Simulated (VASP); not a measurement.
Here is a VASP 6.6.1 calculation.

Contents of INCAR:

```
SYSTEM = SnSe
PREC     = Accurate       ! precision mode
ENCUT    = 500            ! plane-wave cutoff, eV
EDIFF    = 1E-7           ! SCF threshold, eV
ISMEAR   = 0              ! smearing method
SIGMA    = 0.01           ! smearing width, eV
LREAL    = .FALSE.        ! projectors in reciprocal space
LASPH    = .TRUE.         ! aspherical terms in the spheres
NELM     = 120            ! most SCF steps
ALGO     = Normal         ! electronic algorithm
ISIF     = 3              ! what is computed and relaxed
LWAVE    = .FALSE.        ! write WAVECAR
LCHARG   = .FALSE.        ! write CHGCAR
IBRION   = 2              ! ionic algorithm
NSW      = 80             ! ionic steps
EDIFFG   = -0.001         ! ionic threshold
PSTRESS  = 200.0        
GGA_COMPAT= .FALSE.      
NELMIN   = 4
```

Contents of KPOINTS:

```
Automatic mesh
0
G
  12 12 12
  0 0 0
```

Contents of POSCAR:

```
SnSe
1.0
    0.0000000000      2.7475116077      2.7475116077
    2.7475116077      0.0000000000      2.7475116077
    2.7475116077      2.7475116077      0.0000000000
Sn Se
1 1
Direct
    0.0000000000      0.0000000000      0.0000000000
    0.5000000000      0.5000000000      0.5000000000
```

Potentials or basis: VASP PAW LDA potentials, release 64 (Sn_d, Se).

Run with:

```sh
$ cat potpaw_LDA.64/Sn_d/POTCAR potpaw_LDA.64/Se/POTCAR > POTCAR
$ mpirun -np 1 vasp_std > vasp.out
```

Question: Predict the space group after relaxing (to 0.1 Å).

Answer: Fm-3m (No. 225).

Question: Estimate the relaxed volume.

Answer: 20.75 Å³/atom.

Question: Predict the relaxed cell.

Answer: a = 3.886 Å, b = 3.886 Å, c = 3.886 Å, α = 60.00°, β = 60.00°, γ = 60.00°.

Step by step:
| step | energy change (eV) | largest force (eV/Å) | pressure (GPa) | volume (Å³) |
| --- | --- | --- | --- | --- |
| 1 | 0.0000 | 0.0000 | 20.06 | 41.48 |
| 2 | -0.0060 | 0.0000 | 19.92 | 41.53 |
| 3 | -0.0031 | 0.0000 | 19.99 | 41.51 |

Caveat: the cell is relaxed towards a set pressure, so the run minimises the enthalpy, not the energy.

The LDA cell relaxation behind this (2 atoms in its input) took 63 s (wall time) on one MPI rank of Intel Xeon (Emerald Rapids). The host was shared with other jobs.
